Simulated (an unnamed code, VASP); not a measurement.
NaI: VASP beside the unnamed code

```
Na I
1.0
     0.00000    3.22972    3.22972
     3.22972    0.00000    3.22972
     3.22972    3.22972    0.00000
Na I
1 1
Direct
  0.00000 0.00000 0.00000
  0.50000 0.50000 0.50000
```

Alike in both runs: task single point; functional HSE06; k mesh 6 × 6 × 6; no spin polarisation.

|  | VASP | unnamed code |
| --- | --- | --- |
| version | VASP 6.6.1 | unnamed code |
| potentials or method | VASP PAW PBE potentials, release 64 (Na_pv, I) | plane waves, PAW |
| plane-wave cutoff (eV) | 520 | 420 |
| occupations | gaussian, width 0.01 eV | fixed |
| valence electrons in the cell | 14 | 26 |

The unnamed code gave:

- gap on the k mesh at the Fermi level (eV): 4.69
- pressure (GPa): 0.2

Problem. Which values does VASP return?

Solution. gap on the k mesh at the Fermi level (eV): 4.67; pressure (GPa): 0.2.

VASP's potentials hold 14 valence electrons a cell and the unnamed code's 26, so a difference there can come from the potentials and not from the codes. The unnamed code's warnings: stress exchange threshold loose, stress scf threshold loose.

Neither program's run includes spin-orbit coupling.

Cost of the runs:

- unnamed code: 54 s of wall time on 2 threads of an Arm Neoverse V2, started by `dft run input.yaml --threads 2 --pin off --max-ram 2211MiB --backend cpu --events-out ev --progress --plain --runs-dir out`.

Each run was timed once on a host shared with other jobs, which can slow it. A run may also have computed things that aren't shown. The unnamed code was a development build.
